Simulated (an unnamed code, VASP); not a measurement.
# BeCd2Te3: VASP beside the unnamed code

INCAR

```
SYSTEM = BeCd2Te3
  PREC = Accurate
  ENCUT = 600
  EDIFF = 1E-7
  ISMEAR = 0
  SIGMA = 0.1
  LREAL = .FALSE.
  LASPH = .TRUE.
  NELM = 120
  ALGO = Normal
  ISIF = 3
  LWAVE = .FALSE.
  LCHARG = .FALSE.
  GGA = PE
  IBRION = 2
  NSW = 100
  EDIFFG = -0.01
  GGA_COMPAT = .FALSE.
  NELMIN = 4
```

Contents of KPOINTS:

```
regular mesh
0
G
  12 12 4
  0 0 0
```

Contents of POSCAR:

```
BeCd2Te3
1.0
    5.2315639786      0.0000000000      0.0000000000
   -2.6157819893      4.5306673070      0.0000000000
    0.0000000000      0.0000000000     10.0632982692
Be Cd Te
1 2 3
Direct
    0.0000000000      0.0000000000      0.0000000000
    0.0000000000      0.0000000000      0.7663046535
    0.0000000000      0.0000000000      0.2336953465
    0.3333333333      0.6666666667      0.0000000000
    0.6666666667      0.3333333333      0.0000000000
    0.0000000000      0.0000000000      0.5000000000
```

Input for the unnamed code:

```yaml
crystal:
  lattice:
    - [5.2315639786, 0.0, 0.0]
    - [-2.6157819893, 4.530667307, 0.0]
    - [0.0, 0.0, 10.0632982692]
  atoms:
    - { symbol: Be, position: [0.0, 0.0, 0.0] }
    - { symbol: Cd, position: [0.0, 0.0, 0.7663046535] }
    - { symbol: Cd, position: [0.0, 0.0, 0.2336953465] }
    - { symbol: Te, position: [0.3333333333, 0.6666666667, 0.0] }
    - { symbol: Te, position: [0.6666666667, 0.3333333333, 0.0] }
    - { symbol: Te, position: [0.0, 0.0, 0.5] }
basis:
  ecutwfc: 420
kpoints:
  mp_grid: { grid: [12, 12, 4] }
hamiltonian:
  xc: pbe
scf:
  occupations: { method: gaussian, width: 0.1 }
output:
  forces: true
  stress: true
  eigenvalues: true
relax:
  adjacent_minimum: "off"
  f_tol: 0.01
  max_steps: 80
  cell: { stress_tol: 0.05 }
```

Alike in both runs: task relaxation of cell and atoms; functional PBE; k mesh 12 × 12 × 4; occupations gaussian, width 0.1 eV; no spin polarisation.

|  | VASP | unnamed code |
| --- | --- | --- |
| version | VASP 6.6.1 | unnamed code |
| potentials or method | VASP PAW PBE potentials, release 64 (Be, Cd, Te) | scalar-relativistic, plane waves, PAW |
| plane-wave cutoff (eV) | 600 | 420 |
| valence electrons in the cell | 44 | 90 |

```csv
,VASP,unnamed code,unnamed code less VASP
"gap on the k mesh at the Fermi level, each at its own relaxed structure (eV)",none,none,-
relaxed volume (Å³/atom),40.35,40.34,-0.007
relaxed length of the cell vector where the two differ most in proportion (Å),10.133,10.112,-0.0211
```

A gap of «none» marks a metal or a gap that the smearing closes. VASP's potentials hold 44 valence electrons a cell and the unnamed code's 90, so a difference there can come from the potentials and not from the codes.

Neither program's run includes spin-orbit coupling.

Wall times: PBE cell relaxation in the unnamed code, 6 min on one thread of Intel Xeon at 2.5 GHz (Skylake/Cascade Lake). Each time covers all that its run computed. The hosts were shared, so the times are rough. The unnamed code was a development build.
